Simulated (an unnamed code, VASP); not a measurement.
## Two plane-wave programs on YbBi

```
Yb Bi
1.0
     3.84188    0.00000    0.00000
     0.00000    3.84188    0.00000
     0.00000    0.00000    3.84188
Yb Bi
1 1
Direct
  0.00000 0.00000 0.00000
  0.50000 0.50000 0.50000
```

Alike in both runs: task single point; functional LDA; k mesh 8 × 8 × 8; occupations gaussian, width 0.05 eV; non-collinear spin, spin-orbit coupling.

|  | VASP | unnamed code |
| --- | --- | --- |
| version | VASP 6.6.1 | unnamed code |
| potentials or method | VASP PAW PBE potentials, release 64 (Yb, Bi_d) | plane waves, PAW |
| plane-wave cutoff (eV) | 520 | 420 |
| valence electrons in the cell | 39 | 39 |

|  | VASP | unnamed code | unnamed code less VASP |
| --- | --- | --- | --- |
| pressure (GPa) | -2.4 | -1.8 | +0.64 |

VASP's potentials were made for PBE, not for LDA. LDA's correlation is that of Perdew and Zunger in VASP and of Perdew and Wang (1992) in the unnamed code.

How long it took:

- unnamed code: 299 s of wall time on 4 threads of an Arm Neoverse V1, started by `dft run input.yaml --threads 4 --pin off --max-ram 9216MiB --backend cpu --events-out ev --progress --plain --runs-dir out`.

Each run was timed once on a shared host, so it is rough. A run may also have computed things that aren't shown. The unnamed code was a development build.
